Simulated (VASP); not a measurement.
# Ca in VASP: further runs

Aim: see how the results for Ca move with the level of theory and the settings. Levels: PBE+D3(BJ), r2SCAN+D3(BJ), r2SCAN. Tasks: single point, relaxation of cell and atoms.

Everything below comes from runs of VASP 6.6.1. Logs are shortened: lines on timing, memory, paths and dates and some standing lists are left out, and cuts for length are marked.

**1. The cell of the first run**

The typed cell holds 1 atom: a = 3.900 Å, b = 3.822 Å, c = 3.777 Å, α = 108.46°, β = 110.74°, γ = 110.34°.

**2. Single point, PBE+D3(BJ) (the cell strained at random)**

INCAR

```
SYSTEM = Ca
ALGO = Normal ; EDIFF = 1E-6
ENCUT = 520 ; GGA = PE
ISIF = 2 ; ISMEAR = 1
IVDW = 12 ; LASPH = .True.
LCHARG = .True. ; LELF = .True.
LREAL = .False. ; LVHAR = .True.
LWAVE = .False. ; NBANDS = 11
NELM = 100 ; PREC = Accurate
SIGMA = 0.025
```

KPOINTS

```
k-points
0
Gamma
  7 7 7
  0 0 0
```

POSCAR

```
Ca
1.0
   -2.2807020000      2.2351260000      2.2394160000
    2.2401860000     -2.2078230000      2.1713160000
    2.2010920000      2.1282130000     -2.2120000000
Ca
1
Direct
    0.5009460000      0.5001260000      0.0033730000
```

Potentials or basis: VASP PAW PBE potentials, release 64 (Ca_sv).

Command:

```
$ cat potpaw_PBE.64/Ca_sv/POTCAR > POTCAR
$ mpirun -np 1 vasp_std > vasp.out
```

OUTCAR:

```text
SYSTEM = Ca
   EDIFF = 1E-6
   ENCUT = 520
   GGA = PE
   ISIF = 2
   ISMEAR = 1
   IVDW = 12
   LASPH = .True.
   LREAL = .False.
   NELM = 100
   PREC = Accurate
 IVDW          = 12

 ion  position               nearest neighbor table
   1  0.501  0.500  0.003-

  LATTYP: Found a triclinic cell.
 ALAT       =     3.7771736214
 B/A-ratio  =     1.6323653941
 C/A-ratio  =     1.0325986363
 COS(alpha) =     0.0014686920
 COS(beta)  =     0.3541103765
 COS(gamma) =     0.8088726369

  Lattice vectors:

 A1 = (  -2.2010920000,  -2.1282130000,   2.2120000000)
 A2 = (   0.0390940000,  -4.3360360000,   4.3833160000)
 A3 = (  -2.2807020000,   2.2351260000,   2.2394160000)

Analysis of symmetry for initial positions (statically):
=====================================================================
 Subroutine PRICEL returns:
 Original cell was already a primitive cell.

 Routine SETGRP: Setting up the symmetry group for a
 triclinic supercell.

 Subroutine GETGRP returns: Found  2 space group operations
 (whereof  1 operations were pure point group operations)
 out of a pool of  2 trial point group operations.

The static configuration has the point symmetry C_1 .
 The point group associated with its full space group is S_2 .

Analysis of symmetry for dynamics (positions and initial velocities):
=====================================================================
 Subroutine PRICEL returns:
 Original cell was already a primitive cell.

 Routine SETGRP: Setting up the symmetry group for a
 triclinic supercell.

 Subroutine GETGRP returns: Found  2 space group operations
 (whereof  1 operations were pure point group operations)
 out of a pool of  2 trial point group operations.

The dynamic configuration has the point symmetry C_1 .
 The point group associated with its full space group is S_2 .

 Subroutine INISYM returns: Found  2 space group operations
 (whereof  1 operations are pure point group operations),
 and found     1 'primitive' translations

----------------------------------------------------------------------------------------

                                     Primitive cell

  volume of cell :      42.7182

  direct lattice vectors                    reciprocal lattice vectors
    -2.280702000  2.235126000  2.239416000     0.006149171  0.227878446  0.225365625
     2.240186000 -2.207823000  2.171316000     0.227304809  0.002709669  0.228790935
     2.201092000  2.128213000 -2.212000000     0.229349512  0.233362652  0.000662209

  length of vectors
     3.900304330  3.821979708  3.777173621     0.320555867  0.322521488  0.327199884

  position of ions in fractional coordinates (direct lattice)
     0.500946000  0.500126000  0.003373000

  ion indices of the primitive-cell ions
   primitive index   ion index
                 1           1

----------------------------------------------------------------------------------------

 KPOINTS: k-points

Automatic generation of k-mesh.
 Grid dimensions read from file:
 generate k-points for:    7    7    7

 Generating k-lattice:

  Cartesian coordinates                     Fractional coordinates (reciprocal lattice)
     0.000878453  0.032554064  0.032195089     0.142857143  0.000000000  0.000000000
     0.032472116  0.000387096  0.032684419     0.000000000  0.142857143  0.000000000
     0.032764216  0.033337522  0.000094601    -0.000000000  0.000000000  0.142857143

  Length of vectors
     0.045793695  0.046074498  0.046742841

  Shift w.r.t. Gamma in fractional coordinates (k-lattice)
     0.000000000  0.000000000  0.000000000

 Subroutine IBZKPT returns following result:
 ===========================================

 Found    172 irreducible k-points:

 Following reciprocal coordinates:
            Coordinates               Weight
  0.000000  0.000000  0.000000      1.000000
  0.142857  0.000000  0.000000      2.000000
  0.285714 -0.000000  0.000000      2.000000
  0.428571  0.000000  0.000000      2.000000
  0.000000  0.142857 -0.000000      2.000000
  0.142857  0.142857 -0.000000      2.000000
[... 16 lines left out ...]
 -0.428571  0.428571 -0.000000      2.000000
 -0.285714  0.428571 -0.000000      2.000000
 [... further k-points ...]
   k-points           NKPTS =    172   k-points in BZ     NKDIM =    172   number of bands    NBANDS=     11
   number of dos      NEDOS =    301   number of ions     NIONS =      1
   total plane-waves  NPLWV =  23520
   dimension x,y,z NGX =    30 NGY =   28 NGZ =   28
   dimension x,y,z NGXF=    60 NGYF=   56 NGZF=   56
   ions per type =               1
   NGX,Y,Z   is equivalent  to a cutoff of  12.79, 12.18, 12.32 a.u.
   NGXF,Y,Z  is equivalent  to a cutoff of  25.57, 24.36, 24.65 a.u.
 SYSTEM =  Ca
   PREC   = accura    normal or accurate (medium, high low for compatibility)
   ISTART =      0    job   : 0-new  1-cont  2-samecut
   ICHARG =      2    charge: 1-file 2-atom 10-const
   ISPIN  =      1    spin polarized calculation?
[... 63 lines left out ...]
      1     -40.1320      2.00000
      2     -21.0524      2.00000
      3     -21.0501      2.00000
      4     -21.0430      2.00000
      5      -2.0871      2.00000
      6       4.1139      0.00000
      7       4.1941      0.00000
      8       4.3796      0.00000
      9       5.2430      0.00000
     10       5.3311      0.00000
     11      11.8498      0.00000

 k-point     2 :       0.1429    0.0000    0.0000
  band No.  band energies     occupation
      1     -40.1294      2.00000
      2     -21.0757      2.00000
      3     -21.0533      2.00000
      4     -21.0503      2.00000
      5      -1.7269      2.00000
      6       3.9557      0.00000
      7       4.0413      0.00000
      8       4.5422      0.00000
      9       5.1547      0.00000
     10       5.2766      0.00000
     11      11.3794      0.00000

 k-point     3 :       0.2857   -0.0000    0.0000
  band No.  band energies     occupation
      1     -40.1236      2.00000
      2     -21.1327      2.00000
      3     -21.0699      2.00000
      4     -21.0518      2.00000
      5      -0.7224      2.00000
      6       3.2643      0.00000
      7       3.5590      0.00000
      8       5.1926      0.00000
      9       5.2546      0.00000
     10       5.3831      0.00000
     11       9.0939      0.00000

 k-point     4 :       0.4286    0.0000    0.0000
  band No.  band energies     occupation
      1     -40.1189      2.00000
      2     -21.1778      2.00000
      3     -21.0838      2.00000
      4     -21.0521      2.00000
      5       0.6334      2.00000
      6       2.2591     -0.00000
      7       3.2745      0.00000
      8       5.2551      0.00000
      9       5.5530      0.00000
     10       6.0996      0.00000
     11       7.4516      0.00000

 k-point     5 :       0.0000    0.1429   -0.0000
  band No.  band energies     occupation
      1     -40.1292      2.00000
      2     -21.0771      2.00000
      3     -21.0609      2.00000
      4     -21.0432      2.00000
      5      -1.7218      2.00000
      6       3.9925      0.00000
      7       4.1345      0.00000
      8       4.4735      0.00000
      9       5.0275      0.00000
     10       5.3196      0.00000
     11      11.4879      0.00000
[... 211 lines left out ...]
 k-point    21 :       0.2857    0.4286   -0.0000
  band No.  band energies     occupation
      1     -40.1172      2.00000
      2     -21.1564      2.00000
      3     -21.1193      2.00000
      4     -21.0605      2.00000
      5       1.3953      2.00000
      6       2.3370     -0.00000
      7       2.7569      0.00000
      8       5.2959      0.00000
      9       5.4354      0.00000
     10       6.6913      0.00000
     11       6.7358      0.00000

 k-point    22 :       0.4286    0.4286    0.0000
  band No.  band energies     occupation
      1     -40.1188      2.00000
      2     -21.1636      2.00000
      3     -21.0966      2.00000
      4     -21.0595      2.00000
      5       1.2509      2.00000
      6       1.8392      2.00000
      7       3.1526      0.00000
      8       5.1726      0.00000
      9       5.6345      0.00000
     10       6.3906      0.00000
     11       6.9329      0.00000

 k-point    23 :      -0.4286    0.4286   -0.0000
  band No.  band energies     occupation
      1     -40.1204      2.00000
      2     -21.1659      2.00000
      3     -21.0835      2.00000
      4     -21.0515      2.00000
      5       0.5606      2.00000
      6       2.1686     -0.00000
      7       3.2900      0.00000
      8       5.2675      0.00000
      9       5.5970      0.00000
     10       6.0861      0.00000
     11       7.3338      0.00000

 k-point    24 :      -0.2857    0.4286   -0.0000
  band No.  band energies     occupation
      1     -40.1207      2.00000
      2     -21.1519      2.00000
      3     -21.0846      2.00000
      4     -21.0575      2.00000
      5       0.1330      2.00000
      6       2.6975      0.00000
      7       3.3061      0.00000
      8       5.1614      0.00000
      9       5.5121      0.00000
     10       5.8790      0.00000
     11       7.8516      0.00000

 [... further k-points ...]

------------------------ aborting loop because EDIFF is reached ----------------------------------------

 Edisp (eV)   -0.22776

 E8    (eV) :    -0.1153

  FORCE on cell =-STRESS in cart. coord.  units (eV):
  Direction    XX          YY          ZZ          XY          YZ          ZX
  --------------------------------------------------------------------------------------
  -------------------------------------------------------------------------------------
  Total      -0.24716    -0.30133    -0.28039     0.09436    -0.01328     0.00339
  in kB      -9.26999   -11.30155   -10.51634     3.53897    -0.49813     0.12729
  external pressure =      -10.36 kB  Pullay stress =        0.00 kB

 VOLUME and BASIS-vectors are now :
 -----------------------------------------------------------------------------
  energy-cutoff  :      520.00
  volume of cell :       42.72
      direct lattice vectors                 reciprocal lattice vectors
    -2.280702000  2.235126000  2.239416000     0.006149171  0.227878446  0.225365625
     2.240186000 -2.207823000  2.171316000     0.227304809  0.002709669  0.228790935
     2.201092000  2.128213000 -2.212000000     0.229349512  0.233362652  0.000662209

 POSITION                                       TOTAL-FORCE (eV/Angst)
 -----------------------------------------------------------------------------------
     -0.01471      0.02267      2.20030         0.000000      0.000000      0.000000
 -----------------------------------------------------------------------------------
    total drift:                               -0.000004     -0.000005      0.000001

  FREE ENERGIE OF THE ION-ELECTRON SYSTEM (eV)
  ---------------------------------------------------
  free  energy   TOTEN  =        -2.1388129781 eV

  energy  without entropy=       -2.1387671333  energy(sigma->0) =       -2.13879770
```

Run time: 54 s. Hardware: 1 thread of Intel Xeon Platinum 8375C at 2.90GHz (Ice Lake), shared host; peak memory 0.22 GiB.

What came out:

```yaml
Free_energy: -2.1388 eV
Pressure: -1.0 GPa
Band_gap_on_the_k_mesh: zero (bands 5 and 6 overlap by 0.37 eV)
Dispersion_energy_per_atom: -0.228 eV
```

Levels at points of the mesh, in eV from the Fermi level:
```tsv
k point	band 1	band 2	band 3	band 4	band 5	band 6	band 7	band 8	band 9	band 10
(0.00, 0.00, 0.00)	-42.08	-23.00	-22.99	-22.99	-4.03	2.17	2.25	2.44	3.30	3.39
```

Caveat: the cell differs from its parent crystal (the cell strained at random).

**3. Single point, r2SCAN+D3(BJ)**

POSCAR

```
Ca
1.0
   -2.2020730000      2.2119970000      2.1133790000
    2.2781150000     -2.2917850000      2.2698540000
    2.1270430000      2.2167550000     -2.1934970000
Ca
1
Direct
    0.5000000000      0.5000000000      0.0000000000
```

INCAR.step1

```
PREC = Accurate
ENCUT = 520
ISMEAR = 0
SIGMA = 0.05
LREAL = False
LASPH = True
NELM = 60
NBANDS = 11
GGA = PE
ALGO = Normal
EDIFF = 1E-4
LWAVE = True
LCHARG = False
```

INCAR.step2

```
PREC = Accurate
ENCUT = 520
EDIFF = 1E-6
ISMEAR = 0
SIGMA = 0.05
LREAL = False
LASPH = True
NELM = 60
ALGO = Normal
ISIF = 2
LWAVE = False
LCHARG = True
METAGGA = R2SCAN
LMIXTAU = True
IVDW = 12
VDW_S6 = 1.0
VDW_S8 = 0.78981345
VDW_A1 = 0.49484001
VDW_A2 = 5.73083694
LELF = True
LVHAR = True
NBANDS = 11
ISTART = 1
```

KPOINTS

```
Automatic mesh
0
Gamma
  7 7 7
```

Potentials or basis: VASP PAW PBE potentials, release 64 (Ca_sv).

Command:

```
$ cat potpaw_PBE.64/Ca_sv/POTCAR > POTCAR
$ cp INCAR.step1 INCAR
$ mpirun -np 1 vasp_std > vasp.out
$ cp INCAR.step2 INCAR
$ mpirun -np 1 vasp_std > vasp.out
```

Wall time 3.1 min (1 thread of Intel Xeon Platinum 8375C at 2.90GHz (Ice Lake), shared host); peak memory 0.23 GiB.

It converged, with:

```
Free energy                : -7.1174 eV
Pressure                   : -0.1 GPa
Band gap on the k mesh     : zero (bands 5 and 6 overlap by 0.56 eV)
Dispersion energy per atom : -0.106 eV
```

Stress tensor (GPa, compression positive):
```
-0.12  0.51 -0.37
 0.51 -0.04  0.45
-0.37  0.45 -0.25
```

Levels at points of the mesh, in eV from the Fermi level:
```tsv
k point	band 2	band 3	band 4	band 5	band 6	band 7	band 8	band 9
(0.00, 0.00, 0.00)	-23.91	-23.91	-23.90	-4.32	2.49	2.52	2.85	3.71
```

Caveat: three body term missing; the PAW data sets were made with another functional, which shifts forces and pressure a little.

**4. Relaxation of cell and atoms, r2SCAN, target pressure 5 GPa, at which the enthalpy is minimised**

POSCAR

```
Ca
1.0
   -2.2052049036      2.2052049036      2.1961148100
    2.2052049036     -2.2052049036      2.1961148100
    2.2052049036      2.2052049036     -2.1961148100
Ca
1
Direct
    0.5000000000      0.5000000000      0.0000000000
```

INCAR.step1

```
SYSTEM = Ca
  PREC = Accurate
  ENCUT = 600
  ISMEAR = -1
  SIGMA = 0.05
  LREAL = .False.
  LASPH = .True.
  NELM = 100
  GGA = PE
  ALGO = Normal
  EDIFF = 1E-4
  LWAVE = .True.
  LCHARG = .False.
```

INCAR.step2

```
SYSTEM = Ca
  PREC = Accurate
  ENCUT = 600
  EDIFF = 1E-6
  ISMEAR = -1
  SIGMA = 0.05
  LREAL = .False.
  LASPH = .True.
  NELM = 100
  ALGO = Normal
  ISIF = 3
  LWAVE = .False.
  LCHARG = .False.
  METAGGA = R2SCAN
  LMIXTAU = .True.
  IBRION = 2
  NSW = 60
  EDIFFG = -0.01
  PSTRESS = 50.0
  ISTART = 1
```

KPOINTS

```
Automatic mesh
0
Gamma
  9 9 9
  0 0 0
```

Command:

```
$ cat potpaw_PBE.64/Ca_sv/POTCAR > POTCAR
$ cp INCAR.step1 INCAR
$ mpirun -np 1 vasp_std > vasp.out
$ cp INCAR.step2 INCAR
$ mpirun -np 1 vasp_std > vasp.out
```

Wall time 2.4 min (1 thread of Intel Xeon 6975P-C (Granite Rapids), shared host); peak memory 0.2 GiB.

The run converged. Its results:

- Free energy: -6.9001 eV
- Relaxed volume: 34.80 Å³/atom
- Relaxed cell: a = 3.562 Å, b = 3.562 Å, c = 3.562 Å, α = 109.37°, β = 109.37°, γ = 109.68°
- Space group after relaxing (to 0.1 Å): Im-3m (No. 229)
- Energy change on relaxing (the run minimises the enthalpy): +122.4 meV/atom
- Ionic steps: 3
- Pressure after relaxing: 5.0 GPa
- Band gap on the k mesh: zero (bands 5 and 6 overlap by 0.32 eV)

The path:
```csv
step,energy change (eV),largest force (eV/Å),pressure (GPa),volume (Å³)
1,0.0000,0.0000,0.33,42.72
2,0.1021,0.0000,4.47,35.48
3,0.1224,0.0000,5.03,34.80
```

Final structure:
```cif
data_structure
_symmetry_space_group_name_H-M 'P 1'
_symmetry_Int_Tables_number 1
_cell_length_a 3.5622
_cell_length_b 3.5622
_cell_length_c 3.5622
_cell_angle_alpha 109.368
_cell_angle_beta 109.368
_cell_angle_gamma 109.679
_cell_volume 34.80
loop_
_atom_site_label
_atom_site_type_symbol
_atom_site_fract_x
_atom_site_fract_y
_atom_site_fract_z
_atom_site_occupancy
Ca1 Ca 0.50000 0.50000 0.00000 1
```

Levels at points of the mesh, in eV from the Fermi level:
```csv
k point,band 1,band 2,band 3,band 4,band 5,band 6,band 7,band 8,band 9
"(0.00, 0.00, 0.00)",-43.36,-23.35,-23.35,-23.35,-4.68,2.94,2.96,2.96,4.22
```

Caveat: the cell is relaxed towards a set pressure, so the run minimises the enthalpy, not the energy; the volume moved by over 15 % at a fixed basis, so the end points are rough; the PAW data sets were made with another functional, which shifts forces and pressure a little.

**5. Relaxation of cell and atoms, r2SCAN, target pressure 10 GPa, at which the enthalpy is minimised**

POSCAR is that of step 4.

INCAR.step1

```
SYSTEM = Ca
PREC = Accurate
ENCUT = 600
ISMEAR = -1
SIGMA = 0.05
LREAL = .FALSE.
LASPH = .TRUE.
NELM = 80
GGA = PE
ALGO = Normal
EDIFF = 1E-4
LWAVE = .TRUE.
LCHARG = .FALSE.
```

INCAR.step2

```
SYSTEM = Ca
PREC = Accurate
ENCUT = 600
EDIFF = 1E-6
ISMEAR = -1
SIGMA = 0.05
LREAL = .FALSE.
LASPH = .TRUE.
NELM = 80
ALGO = Normal
ISIF = 3
LWAVE = .FALSE.
LCHARG = .FALSE.
METAGGA = R2SCAN
LMIXTAU = .TRUE.
IBRION = 2
NSW = 60
EDIFFG = -0.01
PSTRESS = 100.0
ISTART = 1
```

KPOINTS

```
regular mesh
0
G
  9 9 9
  0 0 0
```

Command:

```
$ cat potpaw_PBE.64/Ca_sv/POTCAR > POTCAR
$ cp INCAR.step1 INCAR
$ mpirun -np 1 vasp_std > vasp.out
$ cp INCAR.step2 INCAR
$ mpirun -np 1 vasp_std > vasp.out
```

Run time: 8.1 min. Hardware: 1 thread of Intel Xeon 6975P-C (Granite Rapids), shared host; peak memory 0.21 GiB.

The run converged. Its results:

- Free energy: -6.6968 eV
- Relaxed volume: 30.32 Å³/atom
- Relaxed cell: a = 3.402 Å, b = 3.402 Å, c = 3.402 Å, α = 109.40°, β = 109.40°, γ = 109.62°
- Space group after relaxing (to 0.1 Å): Im-3m (No. 229)
- Energy change on relaxing (the run minimises the enthalpy): +325.8 meV/atom
- Ionic steps: 14
- Pressure after relaxing: 10.0 GPa
- Band gap on the k mesh: zero (bands 5 and 6 overlap by 0.66 eV)

The path:
```tsv
step	energy change (eV)	largest force (eV/Å)	pressure (GPa)	volume (Å³)
1	0.0000	0.0000	0.33	42.72
2	0.4408	0.0000	12.62	28.68
3	0.3276	0.0000	10.04	30.29
4	0.3139	0.0000	9.71	30.51
5	0.3143	0.0000	9.75	30.51
6	0.3152	0.0000	9.75	30.49
7	0.3153	0.0000	9.74	30.49
8	0.3155	0.0000	9.77	30.49
9	0.3160	0.0000	9.77	30.48
10	0.3169	0.0000	9.79	30.46
11	0.3189	0.0000	9.84	30.43
12	0.3227	0.0000	9.93	30.37
13	0.3306	0.0000	10.11	30.24
14	0.3258	0.0000	10.00	30.32
```

Final structure:
```
Ca
1.0
    -1.96610    1.96610    1.96084
     1.96610   -1.96610    1.96084
     1.96610    1.96610   -1.96084
Ca
1
Direct
  0.50000 0.50000 0.00000
```

Levels at points of the mesh, in eV from the Fermi level:
| k point | band 3 | band 4 | band 5 | band 6 | band 7 | band 8 |
| --- | --- | --- | --- | --- | --- | --- |
| (0.00, 0.00, 0.00) | -22.95 | -22.95 | -4.81 | 3.19 | 3.20 | 3.20 |

Caveat: the cell is relaxed towards a set pressure, so the run minimises the enthalpy, not the energy; the volume moved by over 15 % at a fixed basis, so the end points are rough; the PAW data sets were made with another functional, which shifts forces and pressure a little.

**6. Overview**

```tsv
task	level	cell	k mesh	cutoff (eV)	smearing	gap on the mesh (eV)	pressure (GPa)
single point	PBE+D3(BJ)	a = 3.900, b = 3.822, c = 3.777 Å, angles 108.5, 110.7, 110.3°, 1 atom	7 × 7 × 7	520	methfessel-paxton 0.025 eV	none	-1.0
single point	r2SCAN+D3(BJ)	a = 3.769, b = 3.949, c = 3.775 Å, angles 110.5, 108.1, 110.8°, 1 atom	7 × 7 × 7	520	gaussian 0.05 eV	none	-0.1
relaxation of cell and atoms	r2SCAN	relaxed to 5 GPa from a = 3.814 Å, angles 109.4, 109.4, 109.7°, 1 atom	9 × 9 × 9	600	fermi-dirac 0.05 eV	none	5.0
relaxation of cell and atoms	r2SCAN	relaxed to 10 GPa from a = 3.814 Å, angles 109.4, 109.4, 109.7°, 1 atom	9 × 9 × 9	600	fermi-dirac 0.05 eV	none	10.0
```

Alike in all rows: potentials or basis VASP PAW PBE potentials, release 64 (Ca_sv); no spin polarisation.

Caveats: the PAW data sets were made with another functional, which shifts forces and pressure a little (at least some runs); the cell is relaxed towards a set pressure, so the run minimises the enthalpy, not the energy (at least some runs); the volume moved by over 15 % at a fixed basis, so the end points are rough (at least some runs); three body term missing (at least some runs).

Absolute energies hang on the potentials; compare differences alone.
